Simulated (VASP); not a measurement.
Crystal: Sn.

```
Sn
1.0
     0.00000    3.21007    3.21007
     3.21007    0.00000    3.21007
     3.21007    3.21007    0.00000
Sn
2
Direct
  0.00000 0.00000 0.00000
  0.25000 0.25000 0.25000
```

This isn't the form of Sn at room conditions, which is tetragonal (white tin).

* Program: VASP 6.6.1
* Task: relaxation of cell and atoms
* Functional: PBEsol
* Potentials or basis: VASP PAW PBE potentials, release 64 (Sn_d)
* Cutoff: 500 eV
* k mesh: 6 × 6 × 6
* Occupations: fermi-dirac, width 0.03 eV
* Spin: no spin polarisation

At the start: pressure 2.7 GPa; volume 33.08 Å³/atom.

Task: How do energy, volume and symmetry change on relaxing?

Result: Over 3 steps the energy falls by 14.9 meV/atom and the volume is 34.97 Å³/atom (+5.7 %); space group Fd-3m (No. 227, to 0.1 Å) before and after.

The path:
| step | energy change (eV) | largest force (eV/Å) | pressure (GPa) | volume (Å³) |
| --- | --- | --- | --- | --- |
| 1 | 0.0000 | 0.0000 | 2.67 | 66.16 |
| 2 | -0.0251 | 0.0000 | -0.90 | 71.57 |
| 3 | -0.0298 | 0.0000 | 0.00 | 69.94 |

Final structure:
```
CELL_PARAMETERS angstrom
0.00000 3.27006 3.27006
3.27006 0.00000 3.27006
3.27006 3.27006 0.00000
ATOMIC_POSITIONS crystal
Sn 0.00000 0.00000 0.00000
Sn 0.25000 0.25000 0.25000
```

Caveat: the PAW data sets were made with another functional, which shifts forces and pressure a little.

Cost: the PBEsol cell relaxation behind this (2 atoms in its input) took 40 s of wall time on one MPI rank of Intel Xeon 8481C. The command was `mpirun -np 1 vasp_std > vasp.out`. The host was shared with other jobs, which can slow a run.
